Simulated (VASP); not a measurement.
Crystal: SrCl2.

```
Cl Sr
1.0
    13.81622    0.00000    0.00000
     0.00000   13.81622    0.00000
     0.00000    0.00000   13.81622
Cl Sr
64 32
Direct
  0.37500 0.12500 0.12500
  0.37500 0.12500 0.62500
  0.37500 0.62500 0.12500
  0.37500 0.62500 0.62500
  0.87500 0.12500 0.12500
  0.87500 0.12500 0.62500
  0.87500 0.62500 0.12500
  0.87500 0.62500 0.62500
  0.12500 0.37500 0.12500
  0.12500 0.37500 0.62500
  0.12500 0.87500 0.12500
  0.12500 0.87500 0.62500
  0.62500 0.37500 0.12500
  0.62500 0.37500 0.62500
  0.62500 0.87500 0.12500
  0.62500 0.87500 0.62500
  0.12500 0.12500 0.37500
  0.12500 0.12500 0.87500
  0.12500 0.62500 0.37500
  0.12500 0.62500 0.87500
  0.62500 0.12500 0.37500
  0.62500 0.12500 0.87500
  0.62500 0.62500 0.37500
  0.62500 0.62500 0.87500
  0.12500 0.12500 0.12500
  0.12500 0.12500 0.62500
  0.12500 0.62500 0.12500
  0.12500 0.62500 0.62500
  0.62500 0.12500 0.12500
  0.62500 0.12500 0.62500
  0.62500 0.62500 0.12500
  0.62500 0.62500 0.62500
  0.37500 0.37500 0.37500
  0.37500 0.37500 0.87500
  0.37500 0.87500 0.37500
  0.37500 0.87500 0.87500
  0.87500 0.37500 0.37500
  0.87500 0.37500 0.87500
  0.87500 0.87500 0.37500
  0.87500 0.87500 0.87500
  0.37500 0.37500 0.12500
  0.37500 0.37500 0.62500
  0.37500 0.87500 0.12500
  0.37500 0.87500 0.62500
  0.87500 0.37500 0.12500
  0.87500 0.37500 0.62500
  0.87500 0.87500 0.12500
  0.87500 0.87500 0.62500
  0.37500 0.12500 0.37500
  0.37500 0.12500 0.87500
  0.37500 0.62500 0.37500
  0.37500 0.62500 0.87500
  0.87500 0.12500 0.37500
  0.87500 0.12500 0.87500
  0.87500 0.62500 0.37500
  0.87500 0.62500 0.87500
  0.12500 0.37500 0.37500
  0.12500 0.37500 0.87500
  0.12500 0.87500 0.37500
  0.12500 0.87500 0.87500
  0.62500 0.37500 0.37500
  0.62500 0.37500 0.87500
  0.62500 0.87500 0.37500
  0.62500 0.87500 0.87500
  0.00000 0.00000 0.00000
  0.00000 0.00000 0.50000
  0.00000 0.50000 0.00000
  0.00000 0.50000 0.50000
  0.50000 0.00000 0.00000
  0.50000 0.00000 0.50000
  0.50000 0.50000 0.00000
  0.50000 0.50000 0.50000
  0.25000 0.25000 0.00000
  0.25000 0.25000 0.50000
  0.25000 0.75000 0.00000
  0.25000 0.75000 0.50000
  0.75000 0.25000 0.00000
  0.75000 0.25000 0.50000
  0.75000 0.75000 0.00000
  0.75000 0.75000 0.50000
  0.25000 0.00000 0.25000
  0.25000 0.00000 0.75000
  0.25000 0.50000 0.25000
  0.25000 0.50000 0.75000
  0.75000 0.00000 0.25000
  0.75000 0.00000 0.75000
  0.75000 0.50000 0.25000
  0.75000 0.50000 0.75000
  0.00000 0.25000 0.25000
  0.00000 0.25000 0.75000
  0.00000 0.75000 0.25000
  0.00000 0.75000 0.75000
  0.50000 0.25000 0.25000
  0.50000 0.25000 0.75000
  0.50000 0.75000 0.25000
  0.50000 0.75000 0.75000
```

Base run:

| Property | Result |
| --- | --- |
| Program | VASP 6.6.1 |
| Functional | PBEsol |
| Potentials or basis | VASP PAW PBE potentials, release 64 (Cl, Sr_sv) |
| Cutoff | 520 eV |
| k mesh | 1 × 1 × 1, shifted |
| Occupations | fermi-dirac, width 0.05 eV |
| Spin | no spin polarisation |

Its results: band gap on the k mesh 5.68 eV; pressure 0.1 GPa.

Task: The run is repeated on the same cell with these changes: functional from PBEsol to r2SCAN. What comes out?

Result: Band gap on the k mesh 6.30 eV; pressure 1.6 GPa.

Caveats: the PAW data sets were made with another functional, which shifts forces and pressure a little; a shifted mesh leaves out Γ, where band edges can lie.

A k mesh can miss the band edges.

Wall-clock times with 96 atoms in the input: PBEsol single point, 7 min; r2SCAN single point, 14 min. They ran on one NVIDIA H100 GPU, with one MPI rank of AMD EPYC 7R13 (Zen 3). Launch command: `mpirun -np 1 vasp_std > vasp.out`. Each time covers all that its run computed. The hosts and some GPUs were shared with other jobs, which can slow a run.
